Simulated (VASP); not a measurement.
A run of VASP 6.6.1 is set up as follows.

File INCAR:

```
  PREC = Accurate
  ENCUT = 600
  EDIFF = 1E-7
  ISMEAR = 0
  SIGMA = 0.15
  LREAL = F
  LASPH = T
  NELM = 150
  ALGO = Normal
  ISIF = 3
  LWAVE = F
  LCHARG = F
  ISPIN = 2
  MAGMOM = 0 0 0 1 0 0 0 0
  LORBIT = 11
  LMAXMIX = 6
  GGA = PE
  IBRION = 2
  NSW = 36
  EDIFFG = -0.08
```

File KPOINTS:

```
regular mesh
0
Gamma
  3 3 1
```

File POSCAR:

```
La3RuN4
1.0
    4.0541341700      0.0000000000      0.0000000000
    0.0000000000      4.0541341700      0.0000000000
    0.0000000000      0.0000000000     11.4178616200
La Ru N
3 1 4
Direct
    0.5000000000      0.5000000000      0.2616242500
    0.0000000000      0.0000000000      0.0000000000
    0.5000000000      0.5000000000      0.7383757500
    0.0000000000      0.0000000000      0.5000000000
    0.5000000000      0.0000000000      0.6078729600
    0.0000000000      0.5000000000      0.3921270400
    0.5000000000      0.0000000000      0.1306830600
    0.0000000000      0.5000000000      0.8693169400
```

Potentials or basis: VASP PAW PBE potentials, release 64 (La, Ru_pv, N).

Command:

```sh
$ cat potpaw_PBE.64/La/POTCAR potpaw_PBE.64/Ru_pv/POTCAR potpaw_PBE.64/N/POTCAR > POTCAR
$ mpirun -np 1 vasp_std > vasp.out
```

**Question.** Estimate the relaxed volume.

**Answer.** 18.48 Å³/atom.

**Question.** What does it give for the net moment?

**Answer.** 0.00 μB per cell.

**Question.** What does it give for the relaxed cell?

**Answer.** a = 3.871 Å, b = 3.871 Å, c = 9.868 Å, α = 90.00°, β = 90.00°, γ = 90.00°.

**Question.** Predict the space group after relaxing (to 0.1 Å).

**Answer.** P-4m2 (No. 115).

Final structure:
```cif
data_structure
_symmetry_space_group_name_H-M 'P 1'
_symmetry_Int_Tables_number 1
_cell_length_a 3.8709
_cell_length_b 3.8709
_cell_length_c 9.8676
_cell_angle_alpha 90.000
_cell_angle_beta 90.000
_cell_angle_gamma 90.000
_cell_volume 147.86
loop_
_atom_site_label
_atom_site_type_symbol
_atom_site_fract_x
_atom_site_fract_y
_atom_site_fract_z
_atom_site_occupancy
La1 La 0.50000 0.50000 0.29884 1
La2 La 0.00000 0.00000 0.00000 1
La3 La 0.50000 0.50000 0.70116 1
Ru1 Ru 0.00000 0.00000 0.50000 1
N1 N 0.50000 0.00000 0.54726 1
N2 N 0.00000 0.50000 0.45274 1
N3 N 0.50000 0.00000 0.14769 1
N4 N 0.00000 0.50000 0.85231 1
```

Caveat: the k points lie up to 0.64 Å⁻¹ apart in the final cell; the volume moved by over 15 % at a fixed basis, so the end points are rough.

The PBE cell relaxation behind this (8 atoms in its input) took 27 min (wall time) on one MPI rank of Intel Xeon Platinum 8259CL (Skylake/Cascade Lake). The host was shared with other jobs.
